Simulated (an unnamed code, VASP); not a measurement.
One calculation of SiC, two programs

```
CELL_PARAMETERS angstrom
3.07900 0.00000 0.00000
-1.53950 2.66649 0.00000
0.00000 0.00000 20.14600
ATOMIC_POSITIONS crystal
Si 0.33333 0.66667 0.25011
Si 0.66667 0.33333 0.75011
Si 0.33333 0.66667 0.62500
Si 0.66667 0.33333 0.12500
Si 0.00000 0.00000 0.00010
Si 0.00000 0.00000 0.50010
Si 0.33333 0.66667 0.87518
Si 0.66667 0.33333 0.37518
C 0.33333 0.66667 0.96891
C 0.66667 0.33333 0.46891
C 0.00000 0.00000 0.09387
C 0.00000 0.00000 0.59387
C 0.33333 0.66667 0.34412
C 0.66667 0.33333 0.84412
C 0.33333 0.66667 0.71872
C 0.66667 0.33333 0.21872
```

Alike in both runs: functional PBE; k mesh 10 × 10 × 2; occupations fermi-dirac, width 0.02 eV; no spin polarisation.

The unnamed code relaxed the structure, and its values are those at the end. VASP's run is a single point on that final structure, the one shown.

|  | VASP | unnamed code |
| --- | --- | --- |
| version | VASP 6.6.1 | unnamed code |
| potentials or method | VASP PAW PBE potentials, release 64 (Si, C) | plane-wave PAW, scalar-relativistic |
| plane-wave cutoff (eV) | 520 | 420 |
| valence electrons in the cell | 64 | 64 |

|  | VASP | unnamed code | unnamed code less VASP |
| --- | --- | --- | --- |
| gap on the k mesh at the Fermi level (eV) | 1.77 | 1.77 | +0.002 |
| pressure (GPa) | 3.4 | 3.4 | +0.05 |
| rms of the force components (eV/Å) | 0.005 | 0.004 | -0.0008 |

The unnamed code's warnings: stress scf threshold loose.

Run times:

|  | unnamed code | VASP |
| --- | --- | --- |
| wall time | 27 s | not given |
| run on | 1 thread | 1 core |
| processor | AMD EPYC 9R14 (Zen 4) | Intel Xeon 6975P-C |
| launch command | `dft run input.yaml --threads 1 --pin off --max-ram 3072MiB --backend cpu --events-out ev --progress --plain --runs-dir out` | `mpirun -np 1 vasp_std > vasp.out` |

Each run was timed once on a shared host, so it is rough. The unnamed code's time covers its whole relaxation, of 3 steps. The unnamed code was a development build.
